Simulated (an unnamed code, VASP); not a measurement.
## Two plane-wave programs on MgO

File INCAR:

```
PREC = Accurate
ENCUT = 520
EDIFF = 1E-6
ISMEAR = 0
SIGMA = 0.05
LREAL = F
LASPH = T
NELM = 60
ALGO = Normal
ISIF = 2
LWAVE = F
LCHARG = F
NBANDS = 36
```

Contents of KPOINTS:

```
Automatic mesh
0
Gamma
  9 9 2
```

The input POSCAR:

```
MgO
1.0
    2.0806186598     -2.0806186598      0.0000000000
    2.0806186598      0.0000000000     -2.0806186598
    8.7846245658      8.5245472333      8.2644699008
Mg O
6 6
Direct
    1.0000000000     -0.0457638380      0.3661107041
    0.3333333333      0.3079089789      0.2033948356
    0.6666666667      0.6005633451      0.5288265726
    1.0000000000      0.8932177113      0.8542583096
    0.3333333333      0.2468905282      0.6915424411
    0.6666666667      0.6615817958      0.0406789671
    0.6666666667      0.6310725704      0.2847527699
    0.0000000000     -0.0152546127      0.1220369014
    0.3333333333      0.2773997535      0.4474686383
    0.6666666667      0.5700541198      0.7729003753
    1.0000000000      0.9237269366      0.6101845068
    0.3333333333      0.2163813029      0.9356162438
```

Input for the unnamed code:

```yaml
crystal:
  lattice:
    - [2.0806186598, -2.0806186598, 0.0]
    - [2.0806186598, 0.0, -2.0806186598]
    - [8.7846245658, 8.5245472333, 8.2644699008]
  atoms:
    - { symbol: Mg, position: [1.0, -0.045763838, 0.3661107041] }
    - { symbol: Mg, position: [0.3333333333, 0.3079089789, 0.2033948356] }
    - { symbol: Mg, position: [0.6666666667, 0.6005633451, 0.5288265726] }
    - { symbol: Mg, position: [1.0, 0.8932177113, 0.8542583096] }
    - { symbol: Mg, position: [0.3333333333, 0.2468905282, 0.6915424411] }
    - { symbol: Mg, position: [0.6666666667, 0.6615817958, 0.0406789671] }
    - { symbol: O, position: [0.6666666667, 0.6310725704, 0.2847527699] }
    - { symbol: O, position: [0.0, -0.0152546127, 0.1220369014] }
    - { symbol: O, position: [0.3333333333, 0.2773997535, 0.4474686383] }
    - { symbol: O, position: [0.6666666667, 0.5700541198, 0.7729003753] }
    - { symbol: O, position: [1.0, 0.9237269366, 0.6101845068] }
    - { symbol: O, position: [0.3333333333, 0.2163813029, 0.9356162438] }
basis:
  ecutwfc: 520.0
kpoints:
  mp_grid: { grid: [9, 9, 2] }
hamiltonian:
  xc: lda
  pseudopotentials: { kind: paw, paw: { folder: soft_1 } }
scf:
  occupations: { method: gaussian, width: 0.05 }
output:
  forces: true
  stress: true
  eigenvalues: true
```

Alike in both runs: task single point; functional LDA; k mesh 9 × 9 × 2; occupations gaussian, width 0.05 eV; no spin polarisation.

```csv
,VASP,unnamed code
version,VASP 6.6.1,unnamed code
potentials or method,"VASP PAW LDA potentials, release 64 (Mg, O), cutoff 520 eV","scalar-relativistic, plane waves, PAW"
valence electrons in the cell,48,96
```

The unnamed code gave:

```
gap on the k mesh at the Fermi level (eV)                     : 3.07
least direct gap on the mesh (eV)                             : 3.07
pressure (GPa)                                                : -2.3
traceless stress, the component that is largest in VASP (GPa) : -3.48
rms of the force components (eV/Å)                            : 0.554
```

Question: Estimate VASP's values.

Answer: gap on the k mesh at the Fermi level (eV): 3.03; least direct gap on the mesh (eV): 3.03; pressure (GPa): -4.2; traceless stress, the component that is largest in VASP (GPa): -3.52; rms of the force components (eV/Å): 0.559.

LDA's correlation is that of Perdew and Zunger in VASP and of Perdew and Wang (1992) in the unnamed code. Atom by atom the forces differ by 0.006 eV/Å (rms over components). VASP's potentials hold 48 valence electrons a cell and the unnamed code's 96, so a difference there can come from the potentials and not from the codes.

Run times:

- unnamed code: 53 s of wall time on 2 threads of an Arm Neoverse N1, started by `dft run input.yaml --threads 2 --pin off --max-ram 4096MiB --backend cpu --events-out ev --progress --plain --runs-dir out`.

Each run was timed once on a host shared with other jobs, which can slow it. A time includes anything else that the run computed. The unnamed code was a development build.
